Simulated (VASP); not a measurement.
A run of VASP 6.6.1 is set up as follows.

Contents of INCAR:

```
  PREC = Accurate
  ENCUT = 600
  EDIFF = 1E-6
  ISMEAR = -1
  SIGMA = 0.05
  LREAL = F
  LASPH = T
  NELM = 80
  ALGO = Fast
  ISIF = 3
  LWAVE = F
  LCHARG = F
  GGA = RP
  IBRION = 2
  NSW = 60
  EDIFFG = -0.01
```

Contents of KPOINTS:

```
Automatic mesh
0
Gamma
  11 11 11
```

POSCAR

```
CuAu
1.0
    1.4430568479      0.8331492596      4.2561707609
   -1.4430568479      0.8331492596      4.2561707609
    0.0000000000     -1.6662985192      4.2561707609
Au Cu
1 1
Direct
    0.0000000000      0.0000000000      0.0000000000
    0.5000000000      0.5000000000      0.5000000000
```

Potentials or basis: VASP PAW PBE potentials, release 64 (Au, Cu).

Launch:

```sh
$ cat potpaw_PBE.64/Au/POTCAR potpaw_PBE.64/Cu/POTCAR > POTCAR
$ mpirun -np 1 vasp_std > vasp.out
```

Question: Predict the relaxed volume.

Answer: 15.78 Å³/atom.

Question: Estimate the space group after relaxing (to 0.1 Å).

Answer: R-3m (No. 166).

Question: What does it give for the relaxed cell?

Answer: a = 4.725 Å, b = 4.725 Å, c = 4.725 Å, α = 35.36°, β = 35.36°, γ = 35.36°.

Final structure:
```
CELL_PARAMETERS angstrom
1.43499 0.82849 4.42527
-1.43499 0.82849 4.42527
0.00000 -1.65698 4.42527
ATOMIC_POSITIONS crystal
Au 0.00000 0.00000 0.00000
Cu 0.50000 0.50000 0.50000
```

Caveat: the PAW data sets were made with another functional, which shifts forces and pressure a little.

The RPBE cell relaxation behind this (2 atoms in its input) took 21 min on one MPI rank of Intel Xeon Platinum 8259CL (Skylake/Cascade Lake). The host was shared, so the time is rough.
